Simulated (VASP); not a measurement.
Pd:

```
Pd
1.0
     0.00000    1.94650    1.94650
     1.94650    0.00000    1.94650
     1.94650    1.94650    0.00000
Pd
1
Direct
  0.00000 0.00000 0.00000
```

- Program: VASP 6.6.1
- Task: relaxation of volume and atoms at fixed shape
- Functional: PBEsol
- Potentials or basis: VASP PAW PBE potentials, release 64 (Pd)
- Cutoff: 600 eV
- k mesh: 18 × 18 × 18
- Occupations: methfessel-paxton, width 0.1 eV
- Spin: no spin polarisation

At the start: pressure -3.2 GPa; volume 14.75 Å³/atom.

Problem. Where does the relaxation end?

Solution. Over 3 steps the energy falls by 2.4 meV/atom and the volume is 14.51 Å³/atom (-1.6 %); space group Fm-3m (No. 225, to 0.1 Å) before and after.

Step by step:
| step | energy change (eV) | largest force (eV/Å) | pressure (GPa) | volume (Å³) |
| --- | --- | --- | --- | --- |
| 1 | 0.0000 | 0.0000 | -3.18 | 14.75 |
| 2 | 0.0044 | 0.0000 | 5.90 | 14.13 |
| 3 | -0.0024 | 0.0000 | -0.02 | 14.51 |

Final structure:
```cif
data_structure
_symmetry_space_group_name_H-M 'P 1'
_symmetry_Int_Tables_number 1
_cell_length_a 2.7380
_cell_length_b 2.7380
_cell_length_c 2.7380
_cell_angle_alpha 60.000
_cell_angle_beta 60.000
_cell_angle_gamma 60.000
_cell_volume 14.51
loop_
_atom_site_label
_atom_site_type_symbol
_atom_site_fract_x
_atom_site_fract_y
_atom_site_fract_z
_atom_site_occupancy
Pd1 Pd 0.00000 0.00000 0.00000 1
```

Caveat: the PAW data sets were made with another functional, which shifts forces and pressure a little.

The PBEsol cell relaxation behind this needed 49 s on one MPI rank of Intel Xeon 6975P-C (Granite Rapids). The command was `mpirun -np 1 vasp_std > vasp.out`. The host was shared with other jobs, which can slow a run.
